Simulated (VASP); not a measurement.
# Si8NO14 (a cell with a defect) in VASP: single point with PBEsol

Aim: the single point of Si8NO14 (a cell with a defect) with PBEsol.

Everything below comes from runs of VASP 6.6.1. Logs are shortened: lines on timing, memory, paths and dates and some standing lists are left out, and cuts for length are marked.

**1. The cell of the first run**

The cell holds a defect, 23 atoms: a = 7.729 Å, b = 6.951 Å, c = 6.960 Å, α = 92.91°, β = 116.33°, γ = 87.81°.

**2. Single point, PBEsol, collinear spin, ferromagnetic start**

The input, INCAR:

```
SYSTEM = Si8NO14
PREC = Accurate ; ENCUT = 520
EDIFF = 1E-6 ; ISMEAR = -1
SIGMA = 0.02 ; LREAL = .FALSE.
LASPH = .TRUE. ; NELM = 200
ALGO = Normal ; ISIF = 2
LWAVE = .FALSE. ; LCHARG = .FALSE.
ISPIN = 2 ; MAGMOM = 0 0 0 0 0 0 0 0 0 0 0 0.07 0 0 0 0 0.09 0 0 0.1 0 0 0.28
LORBIT = 11 ; GGA = PS
NBANDS = 82 ; NELECT = 119.0
GGA_COMPAT = .FALSE.
```

The input, KPOINTS:

```
Automatic mesh
0
G
  2 2 2
  0 0 0
```

The input, POSCAR:

```
Si8NO14
1.0
   -5.6578710000     -5.2657200000      0.0000000000
    4.5381290000     -5.2657200000      0.0000000000
    2.0996240000      2.2758520000      6.2331600000
Si O N
8 14 1
Direct
    0.6992686208      0.5579914933      0.1987280930
    0.9679428257      0.3464367461      0.5958576388
    0.9879410806      0.4011254409      0.0555086024
    0.2927315667      0.4595204882      0.4702118989
    0.2555593887      0.0956484764      0.2820457039
    0.4676846321      0.8378477229      0.6175554614
    0.4762513883      0.8289261742      0.0423518729
    0.7219479631      0.9764984593      0.4311450372
    0.7284760970      0.8144650633      0.2464356763
    0.8983226995      0.1194873200      0.5162715220
    0.7769231176      0.4729899344      0.0346864191
    0.1457439941      0.5432464575      0.2371506587
    0.0399203072      0.1767118014      0.1372655282
    0.7838271519      0.4705077219      0.4277076154
    0.1683454385      0.3922006852      0.5913899210
    0.9887143146      0.4068595462      0.8280196562
    0.3994435029      0.2667954531      0.4261761290
    0.4616929325      0.6079783787      0.6087050549
    0.4636195719      0.5991808618      0.0649205219
    0.2640397357      0.9220761907      0.4331961637
    0.6634784869      0.9046723840      0.6061164802
    0.4813596546      0.9239471783      0.8445647152
    0.4115757028     -0.0068404288      0.1852012462
```

Potentials or basis: VASP PAW PBE potentials, release 64 (Si, O, N).

Command:

```bash
$ cat potpaw_PBE.64/Si/POTCAR potpaw_PBE.64/O/POTCAR potpaw_PBE.64/N/POTCAR > POTCAR
$ mpirun -np 1 vasp_std > vasp.out
```

OUTCAR:

```text
SYSTEM = Si8NO14
   PREC = Accurate
   ENCUT = 520
   EDIFF = 1E-6
   ISMEAR = -1
   LREAL = .FALSE.
   LASPH = .TRUE.
   NELM = 200
   ISIF = 2
   ISPIN = 2
   LORBIT = 11
   GGA = PS
   NELECT = 119.0

 ion  position               nearest neighbor table
   1  0.699  0.558  0.199-  14 1.58  11 1.59  19 1.66   9 1.80   7 2.45   3 2.97   2 3.03
   2  0.968  0.346  0.596-  16 1.59  15 1.61  14 1.63  10 1.67   1 3.03   8 3.11   3 3.14   4 3.14

   3  0.988  0.401  0.056-  16 1.59  12 1.63  11 1.63  13 1.66   4 2.82   5 2.90   1 2.97   2 3.14

   4  0.293  0.460  0.470-  18 1.61  15 1.63  17 1.63  12 1.63   5 2.75   3 2.82   6 2.93   2 3.14

   5  0.256  0.096  0.282-  13 1.61  20 1.62  17 1.63  23 1.74   4 2.75   6 2.86   3 2.90
   6  0.468  0.838  0.618-  18 1.60  22 1.62  21 1.64  20 1.64   5 2.86   4 2.93   7 2.93   8 3.00

   7  0.476  0.829  0.042-  22 1.57  19 1.62  23 1.68   9 1.84   1 2.45   8 2.70   6 2.93
   8  0.722  0.976  0.431-  21 1.58  10 1.59   9 1.68  23 2.25   7 2.70   6 3.00   2 3.11
   9  0.728  0.814  0.246-   8 1.68   1 1.80   7 1.84
  10  0.898  0.119  0.516-   8 1.59   2 1.67
  11  0.777  0.473  0.035-   1 1.59   3 1.63
  12  0.146  0.543  0.237-   3 1.63   4 1.63
  13  0.040  0.177  0.137-   5 1.61   3 1.66
  14  0.784  0.471  0.428-   1 1.58   2 1.63
  15  0.168  0.392  0.591-   2 1.61   4 1.63
  16  0.989  0.407  0.828-   2 1.59   3 1.59
  17  0.399  0.267  0.426-   5 1.63   4 1.63
  18  0.462  0.608  0.609-   6 1.60   4 1.61
  19  0.464  0.599  0.065-   7 1.62   1 1.66
  20  0.264  0.922  0.433-   5 1.62   6 1.64
  21  0.663  0.905  0.606-   8 1.58   6 1.64
  22  0.481  0.924  0.845-   7 1.57   6 1.62
  23  0.412  0.993  0.185-   7 1.68   5 1.74   8 2.25

  LATTYP: Found a triclinic cell.
 ALAT       =     6.9598999169
 B/A-ratio  =     1.1171330850
 C/A-ratio  =     0.9987834837
 COS(alpha) =     0.0074743512
 COS(beta)  =     0.0507558895
 COS(gamma) =     0.4541659106

  Lattice vectors:

 A1 = (  -2.0996240000,  -2.2758520000,  -6.2331600000)
 A2 = (   3.5582470000,   2.9898680000,  -6.2331600000)
 A3 = (   4.5381290000,  -5.2657200000,   0.0000000000)

Analysis of symmetry for initial positions (statically):
=====================================================================
 Subroutine PRICEL returns:
 Original cell was already a primitive cell.

 Routine SETGRP: Setting up the symmetry group for a
 triclinic supercell.

 Subroutine GETGRP returns: Found  1 space group operations
 (whereof  1 operations were pure point group operations)
 out of a pool of  2 trial point group operations.

The static configuration has the point symmetry C_1 .

Analysis of symmetry for dynamics (positions and initial velocities):
=====================================================================
 Subroutine PRICEL returns:
[... 193 lines left out ...]

  energy without entropy =     -188.05253061  energy(sigma->0) =     -188.05253157

 E-fermi :   0.3395     XC(G=0):  -8.3767

 val. band max:        0.1105599129   @ k =   0.0000   0.0000   0.5000
 cond. band min:       0.5764100879   @ k =   0.5000   0.5000   0.5000
 fundamental gap:      0.4658501750
 Fermi energy:         0.3395392927

 spin component 1

 k-point     1 :       0.0000    0.0000    0.0000
  band No.  band energies     occupation
      1     -20.2336      1.00000
      2     -19.2037      1.00000
      3     -18.8793      1.00000
      4     -18.6360      1.00000
      5     -18.3908      1.00000
      6     -18.0782      1.00000
[... 581 lines left out ...]
     70       8.9091      0.00000
     71       9.1102      0.00000
 Fermi energy:         0.3395392927

 spin component 2

 k-point     1 :       0.0000    0.0000    0.0000
  band No.  band energies     occupation
      1     -20.2144      1.00000
      2     -19.1458      1.00000
      3     -18.8612      1.00000
      4     -18.6181      1.00000
      5     -18.3552      1.00000
      6     -18.0573      1.00000
[... 581 lines left out ...]
     70       8.9470      0.00000
     71       9.1270      0.00000
 [bands above 71 left out]

------------------------ aborting loop because EDIFF is reached ----------------------------------------

  FORCE on cell =-STRESS in cart. coord.  units (eV):
  Direction    XX          YY          ZZ          XY          YZ          ZX
  --------------------------------------------------------------------------------------
  -------------------------------------------------------------------------------------
  Total      -10.3825737    -13.9201566     -5.5086433     -4.4872499      4.9301848      3.1554413
  in kB      -49.7072506    -66.6436599    -26.3729901    -21.4830025     23.6035820     15.1068815
  external PRESSURE =     -47.5746335 kB  Pullay stress =       0.0000000 kB

 VOLUME and BASIS-vectors are now :
 -----------------------------------------------------------------------------
  energy-cutoff  :      520.00
  volume of cell :      334.65
      direct lattice vectors                 reciprocal lattice vectors
    -5.657871000 -5.265720000  0.000000000    -0.098077678 -0.084525792  0.063899280
     4.538129000 -5.265720000  0.000000000     0.098077678 -0.105381761  0.005439784
     2.099624000  2.275852000  6.233160000     0.000000000  0.000000000  0.160432269

 POSITION                                       TOTAL-FORCE (eV/Angst)
 -----------------------------------------------------------------------------------
     -1.00688     -6.16810      1.23870         0.018789     -0.008760      0.007852
     -2.65324     -5.56507      3.71408         0.046355      0.184475     -0.065478
     -3.65274     -7.18811      0.34599        -0.029631      0.031115     -0.120681
      1.41639     -2.89102      2.93091         0.091778      0.020359      0.140973
     -0.41967     -1.20747      1.75804        -0.179093     -0.086924      0.019247
      2.45280     -5.46910      3.84932        -0.040778     -0.062278      0.051512
[... 15 lines left out ...]
      3.24279     -5.47785      5.26431         0.186872      0.010052     -0.109570
      2.56730     -6.97545      1.15439        -0.436046     -0.766693      0.828306
 -----------------------------------------------------------------------------------
    total drift:                                0.001892     -0.002423      0.000138

  FREE ENERGIE OF THE ION-ELECTRON SYSTEM (eV)
  ---------------------------------------------------
  free  energy   TOTEN  =      -188.0525325293 eV

  energy  without entropy=     -188.0525306136  energy(sigma->0) =     -188.05253157

 total charge

# of ion       s       p       d       tot
------------------------------------------
    1        0.652   0.971   0.000   1.623
    2        0.632   0.971   0.000   1.603
    3        0.645   0.985   0.000   1.630
    4        0.652   0.997   0.000   1.648
    5        0.660   0.998   0.000   1.658
    6        0.651   0.997   0.000   1.648
[... 15 lines left out ...]
   22        1.556   3.658   0.000   5.214
   23        1.253   2.486   0.000   3.739
--------------------------------------------------
tot         28.204  61.206   0.000  89.410

 magnetization (x)

# of ion       s       p       d       tot
------------------------------------------
    1       -0.000  -0.000   0.000  -0.000
    2       -0.000   0.000   0.000  -0.000
    3       -0.000  -0.000   0.000  -0.000
    4       -0.000  -0.001   0.000  -0.001
    5       -0.004  -0.008   0.000  -0.012
    6        0.000   0.001   0.000   0.001
[... 15 lines left out ...]
   22        0.002   0.026   0.000   0.028
   23        0.015   0.458   0.000   0.473
--------------------------------------------------
tot          0.011   0.716   0.000   0.727
```

Wall time 11 min (1 thread of AMD EPYC 7R13 (Zen 3), shared host); peak memory 0.69 GiB.

Results:

* Free energy: -188.0525 eV
* Largest force: 1.210 eV/Å
* Net moment: 1.00 μB per cell
* Site moments: Si -0.00, -0.01, +0.00 (each value once); O +0.00, +0.01, +0.05, +0.03, +0.12 (each value once); N +0.47 μB
* Valence electrons inside the program's atomic spheres: Si 1.62, 1.60, 1.63, 1.65, 1.66, 1.54 (each value once); O 5.16, 5.17, 5.20, 5.18, 5.22, 5.21, 5.25, 5.13 (each value once); N 3.74

Forces in eV/Å, atoms in the order of the input:
```
Si   0.019 -0.009  0.008
Si   0.046  0.184 -0.065
Si  -0.030  0.031 -0.121
Si   0.092  0.020  0.141
Si  -0.179 -0.087  0.019
Si  -0.041 -0.062  0.052
Si  -0.037 -0.142  0.064
Si   0.589  0.155 -0.523
O   -0.101  0.048 -0.137
O    0.250  0.104 -0.209
O   -0.122  0.085  0.014
O   -0.009 -0.026 -0.008
O   -0.207 -0.049 -0.104
O    0.103  0.027  0.036
O    0.004  0.111 -0.080
O   -0.030  0.037 -0.012
O   -0.005 -0.072  0.184
O    0.046  0.098  0.095
O   -0.002  0.131 -0.121
O   -0.047  0.040 -0.081
O   -0.090  0.132  0.130
O    0.187  0.010 -0.110
N   -0.436 -0.767  0.828
```

Levels at points of the mesh, in eV from the Fermi level:
Spin up:
```
           k point  band 56  band 57  band 58  band 59  band 60  band 61  band 62  band 63  band 64  band 65
(0.00, 0.00, 0.00)    -1.05    -1.01    -0.82    -0.63    -0.35     3.97     5.79     6.57     7.21     7.71
(0.50, 0.00, 0.00)    -1.13    -1.07    -0.86    -0.74    -0.39     4.35     5.99     6.27     6.95     7.52
(0.00, 0.50, 0.00)    -1.10    -0.98    -0.88    -0.75    -0.36     4.33     5.78     6.65     6.82     7.42
(0.50, 0.50, 0.00)    -1.05    -1.01    -0.89    -0.72    -0.44     4.41     6.05     6.52     6.76     7.56
(0.00, 0.00, 0.50)    -1.03    -1.02    -0.70    -0.57    -0.25     4.36     5.95     6.43     7.10     7.30
(0.50, 0.00, 0.50)    -1.07    -1.02    -0.72    -0.60    -0.25     4.33     6.09     6.56     6.81     7.54
(0.00, 0.50, 0.50)    -1.07    -0.98    -0.74    -0.64    -0.26     4.50     6.03     6.58     7.31     7.37
(0.50, 0.50, 0.50)    -1.13    -0.97    -0.67    -0.62    -0.28     4.41     6.06     6.69     7.06     7.45
```
Spin down:
```csv
k point,band 56,band 57,band 58,band 59,band 60,band 61,band 62,band 63
"(0.00, 0.00, 0.00)",-0.93,-0.80,-0.67,-0.32,0.28,4.03,5.84,6.58
"(0.50, 0.00, 0.00)",-1.05,-0.85,-0.72,-0.41,0.28,4.41,6.06,6.28
"(0.00, 0.50, 0.00)",-0.94,-0.85,-0.73,-0.42,0.28,4.39,5.83,6.66
"(0.50, 0.50, 0.00)",-0.93,-0.87,-0.72,-0.44,0.27,4.47,6.12,6.52
"(0.00, 0.00, 0.50)",-1.00,-0.73,-0.53,-0.23,0.24,4.42,5.99,6.46
"(0.50, 0.00, 0.50)",-1.04,-0.72,-0.57,-0.26,0.24,4.39,6.14,6.58
"(0.00, 0.50, 0.50)",-1.00,-0.76,-0.68,-0.25,0.25,4.56,6.08,6.60
"(0.50, 0.50, 0.50)",-0.99,-0.75,-0.59,-0.26,0.24,4.47,6.11,6.69
```

Caveat: the k points lie up to 0.50 Å⁻¹ apart; the cell carries a net charge on a neutralising background, which shifts energy and pressure; the cell is charged against a uniform background, so pressure and absolute levels hang on convention; the PAW data sets were made with another functional, which shifts forces and pressure a little.
